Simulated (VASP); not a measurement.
# Hf16HN16 (a cell with a defect) in VASP: single point with PBE

Aim: the single point of Hf16HN16 (a cell with a defect) with PBE.

All numbers are computed with VASP 6.6.1; they aren't measurements. Logs are shortened: lines on timing, memory, paths and dates and some standing lists are left out, and cuts for length are marked.

## 1. The cell of the first run

The cell holds a defect, 33 atoms: a = 7.877 Å, b = 7.877 Å, c = 7.877 Å, α = 109.47°, β = 109.47°, γ = 109.47°.

## 2. Single point, PBE

Contents of INCAR:

```
PREC = Accurate
ENCUT = 520
EDIFF = 1E-6
ISMEAR = 1
SIGMA = 0.1
LREAL = Auto
LASPH = T
NELM = 60
ALGO = Normal
ISIF = 2
LWAVE = F
LCHARG = F
GGA = PE
NBANDS = 142
```

Contents of KPOINTS:

```
regular mesh
0
Gamma
  2 2 2
```

Contents of POSCAR:

```
Hf16HN16
1.0
   -4.5478633500      4.5478633500      4.5478633500
    4.5478633500     -4.5478633500      4.5478633500
    4.5478633500      4.5478633500     -4.5478633500
Hf N H
16 16 1
Direct
   -0.0075352968     -0.0084042763     -0.0164844443
    0.0002582531      0.2496995650      0.7493806954
   -0.0026233198      0.5051765682      0.5019604426
   -0.0010597284      0.7473234656      0.2496157894
    0.2502946796     -0.0003602791      0.7493799259
    0.2585406397      0.2576229561      0.5155285723
    0.2525937812      0.5027523529      0.2496759275
    0.2532280351      0.7443066644     -0.0030727616
    0.5058632643     -0.0031176179      0.5021587775
    0.5029106690      0.2512926207      0.2496527298
    0.5031807959      0.5025945865      0.0051606652
    0.5002955949      0.7497008458      0.7493813551
    0.7475027806     -0.0023420888      0.2496317309
    0.7449742306      0.2527580342     -0.0028611238
    0.7503148704      0.4996942135      0.7493739890
    0.7475189421      0.7469281152      0.4938840126
   -0.0005526771     -0.0009770522      0.4977398892
   -0.0210915528      0.2712444076      0.2495646664
    0.0015266510      0.5006921547      0.0017794070
    0.0014173689      0.7502083368      0.7510322402
    0.2718699760     -0.0217236079      0.2495544419
    0.2510644916      0.2506523201      0.0012837897
    0.2493503900      0.4991479131      0.7478901054
    0.2492613372      0.7484382749      0.4972591140
    0.5016823999      0.0008509491      0.0017759988
    0.4998857321      0.2487090998      0.7480051044
    0.4993129356      0.4988909792      0.4977541816
    0.5012456014      0.7488733143      0.2495110149
    0.7509755103      0.0007847641      0.7511795622
    0.7494142277      0.2485723323      0.4972478999
    0.7494058721      0.5006987512      0.2495059576
    0.7512096862      0.7508048807      0.0012773031
    0.1253709613      0.1247712291      0.2495408091
```

Potentials or basis: VASP PAW PBE potentials, release 64 (Hf_pv, N, H).

The run is started by

```sh
> cat potpaw_PBE.64/Hf_pv/POTCAR potpaw_PBE.64/N/POTCAR potpaw_PBE.64/H/POTCAR > POTCAR
> mpirun -np 1 vasp_std > vasp.out
```

OUTCAR:

```text
PREC = Accurate
   ENCUT = 520
   EDIFF = 1E-6
   ISMEAR = 1
   LREAL = Auto
   LASPH = T
   NELM = 60
   ISIF = 2
   GGA = PE

 ion  position               nearest neighbor table
   1  0.992  0.992  0.984-  33 1.71  20 2.20  29 2.20  32 2.28  22 2.28  21 2.54  18 2.55  16 3.15
                            15 3.16   5 3.17  12 3.17   2 3.17   8 3.27  14 3.27   4 3.28  10 3.28
   2  0.000  0.250  0.749-  29 2.27  23 2.27  17 2.28  22 2.28  30 2.28  19 2.28   6 3.17   1 3.17
                             9 3.18   8 3.18  13 3.21  15 3.22   5 3.22   7 3.22  16 3.23  11 3.23
   3  0.997  0.505  0.502-  18 2.13  20 2.23  31 2.26  24 2.27  30 2.27  23 2.29  16 3.16   5 3.18
                            15 3.18  10 3.18   4 3.18   8 3.19   2 3.23  12 3.24  14 3.25   7 3.26
   4  0.999  0.747  0.250-  31 2.26  24 2.26  19 2.26  17 2.27  32 2.27  21 2.31   3 3.18  14 3.18
                            16 3.19  11 3.19   7 3.20   5 3.21  15 3.22  13 3.23   9 3.26   8 3.26
   5  0.250  1.000  0.749-  20 2.27  26 2.27  17 2.28  22 2.28  24 2.28  25 2.29   6 3.16   1 3.17
                             3 3.18  14 3.18   4 3.21  12 3.22   2 3.22  10 3.22  16 3.23   9 3.23
   6  0.259  0.258  0.516-  33 1.71  26 2.20  23 2.20  27 2.28  17 2.28  21 2.54  18 2.55  11 3.15
                            15 3.16   5 3.16  12 3.17   2 3.17   9 3.27   3 3.27  10 3.28   4 3.28
   7  0.253  0.503  0.250-  28 2.25  24 2.26  19 2.26  27 2.27  22 2.27  18 2.31   9 3.18   8 3.18
                            16 3.18  11 3.18   4 3.20  12 3.21   2 3.22  10 3.23   3 3.26  14 3.26
   8  0.253  0.744  0.997-  21 2.13  23 2.23  28 2.26  25 2.28  19 2.28  20 2.29  11 3.16  13 3.18
                             7 3.18   2 3.18  12 3.18   3 3.19   5 3.23  15 3.23   9 3.25   4 3.26
   9  0.506  0.997  0.502-  21 2.14  29 2.23  28 2.26  24 2.28  30 2.28  26 2.29  16 3.16   7 3.18
[... 16 lines left out ...]
  18  0.979  0.271  0.250-   3 2.13  14 2.13  13 2.31   7 2.31   6 2.55   1 2.55
  19  0.002  0.501  0.002-   7 2.26   4 2.26  14 2.27   8 2.28   2 2.28  15 2.29
  20  0.001  0.750  0.751-   1 2.20   3 2.23  15 2.27   5 2.27   8 2.29  16 2.31
  21  0.272  0.978  0.250-   8 2.13   9 2.14   4 2.31  10 2.31   6 2.54   1 2.54
  22  0.251  0.251  0.001-   7 2.27  10 2.27  11 2.27   1 2.28   2 2.28   5 2.28
[... 8 lines left out ...]
  31  0.749  0.501  0.250-  11 2.24  16 2.24  14 2.26   3 2.26  10 2.26   4 2.26
  32  0.751  0.751  0.001-  13 2.27   4 2.27  11 2.27   1 2.28  12 2.28  15 2.28
  33  0.125  0.125  0.250-   6 1.71   1 1.71

  LATTYP: Found a body centered cubic cell.
 ALAT       =     9.0957267000

  Lattice vectors:

 A1 = (  -4.5478633500,   4.5478633500,   4.5478633500)
 A2 = (   4.5478633500,  -4.5478633500,   4.5478633500)
 A3 = (   4.5478633500,   4.5478633500,  -4.5478633500)

Analysis of symmetry for initial positions (statically):
=====================================================================
 Subroutine PRICEL returns:
 Original cell was already a primitive cell.

 Routine SETGRP: Setting up the symmetry group for a
 body centered cubic supercell.

 Subroutine GETGRP returns: Found  1 space group operations
 (whereof  1 operations were pure point group operations)
 out of a pool of 48 trial point group operations.

The static configuration has the point symmetry C_1 .

Analysis of symmetry for dynamics (positions and initial velocities):
=====================================================================
 Subroutine PRICEL returns:
 Original cell was already a primitive cell.

 Routine SETGRP: Setting up the symmetry group for a
 body centered cubic supercell.

 Subroutine GETGRP returns: Found  1 space group operations
 (whereof  1 operations were pure point group operations)
 out of a pool of 48 trial point group operations.

The dynamic configuration has the point symmetry C_1 .

 Subroutine INISYM returns: Found  1 space group operations
 (whereof  1 operations are pure point group operations),
 and found     1 'primitive' translations

----------------------------------------------------------------------------------------

                                     Primitive cell

  volume of cell :     376.2549

  direct lattice vectors                    reciprocal lattice vectors
    -4.547863350  4.547863350  4.547863350     0.000000000  0.109941738  0.109941738
     4.547863350 -4.547863350  4.547863350     0.109941738  0.000000000  0.109941738
     4.547863350  4.547863350 -4.547863350     0.109941738  0.109941738  0.000000000

  length of vectors
     7.877130388  7.877130388  7.877130388     0.155481097  0.155481097  0.155481097

  position of ions in fractional coordinates (direct lattice)
     0.992464703  0.991595724  0.983515556
     0.000258253  0.249699565  0.749380695
     0.997376680  0.505176568  0.501960443
     0.998940272  0.747323466  0.249615789
     0.250294680  0.999639721  0.749379926
     0.258540640  0.257622956  0.515528572
[... 25 lines left out ...]
     0.751209686  0.750804881  0.001277303
     0.125370961  0.124771229  0.249540809

  ion indices of the primitive-cell ions
   primitive index   ion index
                 1           1
                 2           2
                 3           3
                 4           4
                 5           5
                 6           6
[... 25 lines left out ...]
                32          32
                33          33

----------------------------------------------------------------------------------------

 KPOINTS: regular mesh

Automatic generation of k-mesh.
 Grid dimensions read from file:
 generate k-points for:    2    2    2

 Generating k-lattice:

  Cartesian coordinates                     Fractional coordinates (reciprocal lattice)
     0.000000000  0.054970869  0.054970869     0.500000000  0.000000000  0.000000000
     0.054970869  0.000000000  0.054970869     0.000000000  0.500000000  0.000000000
     0.054970869  0.054970869  0.000000000     0.000000000  0.000000000  0.500000000

  Length of vectors
     0.077740548  0.077740548  0.077740548

  Shift w.r.t. Gamma in fractional coordinates (k-lattice)
     0.000000000  0.000000000  0.000000000

 Subroutine IBZKPT returns following result:
 ===========================================

 Found      8 irreducible k-points:

 Following reciprocal coordinates:
            Coordinates               Weight
  0.000000  0.000000  0.000000      1.000000
  0.500000  0.000000  0.000000      1.000000
  0.000000  0.500000  0.000000      1.000000
  0.000000  0.000000  0.500000      1.000000
  0.500000  0.000000  0.500000      1.000000
  0.500000  0.500000  0.000000      1.000000
  0.000000  0.500000  0.500000      1.000000
  0.500000  0.500000  0.500000      1.000000
   k-points           NKPTS =      8   k-points in BZ     NKDIM =      8   number of bands    NBANDS=    142
   number of dos      NEDOS =    301   number of ions     NIONS =     33
   total plane-waves  NPLWV = 216000
   dimension x,y,z NGX =    60 NGY =   60 NGZ =   60
   dimension x,y,z NGXF=   120 NGYF=  120 NGZF=  120
   ions per type =              16  16   1
   NGX,Y,Z   is equivalent  to a cutoff of  12.66, 12.66, 12.66 a.u.
   NGXF,Y,Z  is equivalent  to a cutoff of  25.33, 25.33, 25.33 a.u.
 SYSTEM =  unknown system
   PREC   = accura    normal or accurate (medium, high low for compatibility)
   ISTART =      0    job   : 0-new  1-cont  2-samecut
   ICHARG =      2    charge: 1-file 2-atom 10-const
   ISPIN  =      1    spin polarized calculation?
   LNONCOLLINEAR =      F non collinear calculations
   LSORBIT =      F    spin-orbit coupling
   LASPH  =      T    aspherical Exc in radial PAW
   ENCUT  =  520.0 eV  38.22 Ry    6.18 a.u.  14.65 14.65 14.65*2*pi/ulx,y,z
   NELM   =     60;   NELMIN=  2; NELMDL= -5     # of ELM steps
   EDIFF  = 0.1E-05   stopping-criterion for ELM
   LREAL  =      T    real-space projection
   EDIFFG = 0.1E-04   stopping-criterion for IOM
   NSW    =      0    number of steps for IOM
   IBRION =     -1    ionic relax: 0-MD 1-quasi-New 2-CG
   NFREE  =      0    steps in history (QN), initial steepest desc. (CG)
   ISIF   =      2    stress and relaxation
   ISYM   =      2    0-nonsym 1-usesym 2-fastsym
   POTIM  = 0.5000    time-step for ionic-motion
   TEBEG  =    0.0;   TEEND  =   0.0 temperature during run
   PSTRESS=    0.0 pullay stress
   NELECT =     241.0000    total number of electrons
   NUPDOWN=      -1.0000    fix difference up-down
   EMIN   =  10.00;   EMAX   =-10.00  energy-range for DOS
   EFERMI =   0.00;   METHOD = LEGACY
   ISMEAR =     1;   SIGMA  =   0.10  broadening in eV -4-tet -1-fermi 0-gaus
   EFERMI_NEDOS =   21; number of points for ismear=-14 and -15
   IALGO  =     38    algorithm
   IMIX   =      4    mixing-type and parameters
     AMIX     =   0.40;   BMIX     =  1.00
     AMIX_MAG =   1.60;   BMIX_MAG =  1.00
  volume/ion in A,a.u.               =      11.40        76.94
  Fermi-wavevector in a.u.,A,eV,Ry     =   1.411193  2.666768 27.095539  1.991466
  Thomas-Fermi vector in A             =   2.533070
   LORBIT       =      0    0 simple, 1 ext, 2 COOP (PROOUT), +10 PAW based schemes
   GGA     = PE    functional components
   LHFCALC =     F    Hartree Fock is set to
   AEXX    =    0.0000 exact exchange contribution
   IVDW    =     0    specifies the selected vdW correction
   LEPSILON=     F    determine dielectric tensor
   LRPA    =     F    only Hartree local field effects (RPA)
 non-spin polarized calculation
 Methfessel and Paxton  Order N= 1 SIGMA  =   0.10
  energy-cutoff  :      520.00
  volume of cell :      376.25
 maximum number of plane-waves:     10192
 NGX is ok and might be reduce to    60
   NGX = 29   NGY = 29   NGZ = 29

 number of electron     241.0000007 magnetization

 Free energy of the ion-electron system (eV)
  ---------------------------------------------------
  ext. energy  EPLUGINS =         0.00000000
  ---------------------------------------------------
  free energy    TOTEN  =      -348.33812776 eV

  energy without entropy =     -348.34056173  energy(sigma->0) =     -348.33893909

 E-fermi :   8.2874     XC(G=0): -12.6485

 val. band max:        8.2534268377   @ k =   0.5000   0.5000   0.0000
 cond. band min:       8.2894414575   @ k =   0.5000   0.5000   0.0000
 fundamental gap:      0.0360146199
 Fermi energy:         8.2873973685

 k-point     1 :       0.0000    0.0000    0.0000
  band No.  band energies     occupation
      1     -23.7684      2.00000
      2     -23.7608      2.00000
      3     -23.7542      2.00000
      4     -23.7398      2.00000
      5     -23.7348      2.00000
      6     -23.6722      2.00000
[... 1069 lines left out ...]
    131      10.0605     -0.00000
    132      10.8169      0.00000
 [bands above 132 left out]

------------------------ aborting loop because EDIFF is reached ----------------------------------------

  FORCE on cell =-STRESS in cart. coord.  units (eV):
  Direction    XX          YY          ZZ          XY          YZ          ZX
  --------------------------------------------------------------------------------------
  -------------------------------------------------------------------------------------
  Total        9.8543002      9.8520928     -5.1157789     -3.5678917     -0.0011010     -0.0015197
  in kB       41.9618047     41.9524051    -21.7841259    -15.1928773     -0.0046882     -0.0064713
  external PRESSURE =      20.7100279 kB  Pullay stress =       0.0000000 kB

 VOLUME and BASIS-vectors are now :
 -----------------------------------------------------------------------------
  energy-cutoff  :      520.00
  volume of cell :      376.25
      direct lattice vectors                 reciprocal lattice vectors
    -4.547863350  4.547863350  4.547863350     0.000000000  0.109941738  0.109941738
     4.547863350 -4.547863350  4.547863350     0.109941738  0.000000000  0.109941738
     4.547863350  4.547863350 -4.547863350     0.109941738  0.109941738  0.000000000

 POSITION                                       TOTAL-FORCE (eV/Angst)
 -----------------------------------------------------------------------------------
      4.46894      4.47685      4.55034        -0.000556     -0.001319      0.004032
      4.54251      2.27366     -2.27131        -0.012202      0.014117     -0.001301
      0.04439      4.52131      4.55056        -0.049646     -0.020177     -0.000155
     -0.00910      2.27954      6.80655         0.008331     -0.004555     -0.014726
      6.81600      0.00016      2.27645         0.012524     -0.011200     -0.000717
      2.34038      2.34873      0.00289         0.003669     -0.004854     -0.001738
[... 25 lines left out ...]
      0.00397      0.00765      6.82515        -0.015290     -0.004000     -0.004457
      1.13215      1.13761      0.00273         0.000107     -0.007182      0.000131
 -----------------------------------------------------------------------------------
    total drift:                                0.007628      0.001356      0.000876

  FREE ENERGIE OF THE ION-ELECTRON SYSTEM (eV)
  ---------------------------------------------------
  free  energy   TOTEN  =      -348.3381277630 eV

  energy  without entropy=     -348.3405617345  energy(sigma->0) =     -348.33893909
```

Wall time 9.9 min (1 thread of Intel Xeon 6975P-C (Granite Rapids), shared host); peak memory 0.67 GiB.

What came out:

```
Free energy            : -348.3381 eV
Pressure               : 2.1 GPa
Largest force          : 0.059 eV/Å
Band gap on the k mesh : zero (an odd number of electrons rules out a gap without spin polarisation)
```

Forces in eV/Å, atoms in the order of the input:
```
Hf  -0.001 -0.001  0.004
Hf  -0.012  0.014 -0.001
Hf  -0.050 -0.020  0.000
Hf   0.008 -0.005 -0.015
Hf   0.013 -0.011 -0.001
Hf   0.004 -0.005 -0.002
Hf  -0.001 -0.001 -0.009
Hf   0.054  0.020 -0.002
Hf  -0.020 -0.055  0.000
Hf   0.007 -0.006  0.015
Hf   0.014  0.023 -0.001
Hf  -0.010  0.011  0.000
Hf   0.002  0.002  0.008
Hf   0.017  0.048  0.000
Hf   0.010 -0.008  0.000
Hf  -0.024 -0.013  0.002
N    0.007  0.016 -0.004
N    0.013 -0.017  0.000
N    0.003 -0.003  0.007
N    0.002  0.002  0.000
N   -0.020  0.019  0.000
N   -0.015 -0.005  0.005
N    0.001 -0.006 -0.001
N    0.001 -0.004  0.006
N    0.004 -0.003 -0.007
N   -0.004  0.004  0.000
N    0.006  0.016  0.005
N   -0.002  0.002  0.000
N    0.006  0.001  0.001
N    0.002 -0.004 -0.006
N    0.000  0.001  0.000
N   -0.015 -0.004 -0.004
H    0.000 -0.007  0.000
```

Stress tensor (GPa, compression positive):
```
 4.20 -1.52  0.00
-1.52  4.20  0.00
 0.00  0.00 -2.18
```

Caveat: the k points lie up to 0.49 Å⁻¹ apart, too coarse for converged energies and pressures of a metal; spin-orbit coupling is left out, which moves the levels of the heavy elements; an odd number of electrons without spin polarisation forces a metal; a magnetic or distorted state may lie lower.

The gap in the log of VASP goes by the Fermi energy; the results here count the filled bands.